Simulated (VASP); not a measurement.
Input of a VASP 6.6.1 run:

INCAR

```
SYSTEM = ZrS2
ALGO     = Normal         ! electronic algorithm
EDIFF    = 1E-6           ! SCF threshold, eV
ENCUT    = 500            ! plane-wave cutoff, eV
GGA      = RE             ! functional
GGA_COMPAT= .FALSE.      
ISIF     = 2              ! what is computed and relaxed
ISMEAR   = -1             ! smearing method
LASPH    = .TRUE.         ! aspherical terms in the spheres
LCHARG   = .FALSE.        ! write CHGCAR
LREAL    = .FALSE.        ! projectors in reciprocal space
LWAVE    = .FALSE.        ! write WAVECAR
NBANDS   = 19             ! bands
NELM     = 120            ! most SCF steps
PREC     = Accurate       ! precision mode
SIGMA    = 0.05           ! smearing width, eV
```

Contents of KPOINTS:

```
k-points
0
G
  5 5 3
  0 0 0
```

POSCAR

```
ZrS2
1.0
    3.6913825498      0.0000000000      0.0000000000
   -1.8456912749      3.1968310632      0.0000000000
    0.0000000000      0.0000000000      6.0410770100
Zr S
1 2
Direct
    0.0000000000      0.0000000000      0.0000000000
    0.3333333333      0.6666666667      0.2379099700
    0.6666666667      0.3333333333      0.7620900300
```

Potentials or basis: VASP PAW PBE potentials, release 64 (Zr_sv, S).

Launch:

```bash
$ cat potpaw_PBE.64/Zr_sv/POTCAR potpaw_PBE.64/S/POTCAR > POTCAR
$ mpirun -np 1 vasp_std > vasp.out
```

Q: Estimate the pressure.

A: 2.1 GPa.

Q: Estimate the band gap on the k mesh.

A: 1.19 eV (least direct gap 1.66 eV).

Stress tensor (GPa, compression positive):
```
1.84 0.00 0.00
0.00 1.84 0.00
0.00 0.00 2.61
```

Caveat: the PAW data sets were made with another functional, which shifts forces and pressure a little; this functional lacks dispersion, which binds layers or chains, so the pressure and a relaxed spacing across them are unreliable. A k mesh can miss the band edges.

Timing: the revPBE single point behind this (3 atoms in its input) took 14 s of wall time on one MPI rank of Intel Xeon Platinum 8259CL (Skylake/Cascade Lake). The host was shared with other jobs, which can slow a run.
